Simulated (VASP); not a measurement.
Runs of VASP 6.6.1 on Cs. The structure is that of space group P6_3/mmc (No. 194), or close to it. The cells are those of the table. This isn't the form of Cs at room conditions, which is bcc.

```tsv
task	cell	cutoff (eV)	gap on the mesh (eV)	pressure (GPa)
single point	a = 5.291, b = 5.291, c = 8.758 Å, angles 90.0, 90.0, 120.0°, 2 atoms	520	none	(a)
single point	a = 5.405, b = 5.405, c = 8.946 Å, angles 90.0, 90.0, 120.0°, 2 atoms	520	none	0.1
relaxation of shape and atoms at fixed volume	relaxed from a = 5.232, b = 5.232, c = 8.661 Å, angles 90.0, 90.0, 120.0°, 2 atoms	600	none	0.3
single point	a = 5.567, b = 5.567, c = 9.215 Å, angles 90.0, 90.0, 120.0°, 2 atoms	520	none	-0.1
single point	a = 5.514, b = 5.514, c = 9.127 Å, angles 90.0, 90.0, 120.0°, 2 atoms	520	none	-0.1
single point	a = 5.636, b = 5.636, c = 9.330 Å, angles 90.0, 90.0, 120.0°, 2 atoms	520	none	-0.2
single point	a = 5.232, b = 5.232, c = 8.661 Å, angles 90.0, 90.0, 120.0°, 2 atoms	520	none	0.3
```

Alike in all rows: level PBE; potentials or basis VASP PAW PBE potentials, release 64 (Cs_sv); no spin polarisation; k mesh 9 × 9 × 6; smearing gaussian 0.1 eV.

Question: Fill in the values left out.

Answer: (a) 0.2.

Caveats: spin-orbit coupling is left out, which moves the levels of the heavy elements.

A k mesh can miss the band edges, and the runs leave out spin-orbit coupling on Cs.

A gap of «none» marks levels without a gap at the run's occupations.

Wall time of the runs with 2 atoms in the input: PBE cell relaxation, 46 s; PBE single point (6 runs), 58 to 83 s each. They ran on one MPI rank of Intel Xeon 6975P-C (Granite Rapids). Launch command: `mpirun -np 1 vasp_std > vasp.out`. Each time covers all that its run computed. The hosts were shared with other jobs, which can slow a run.
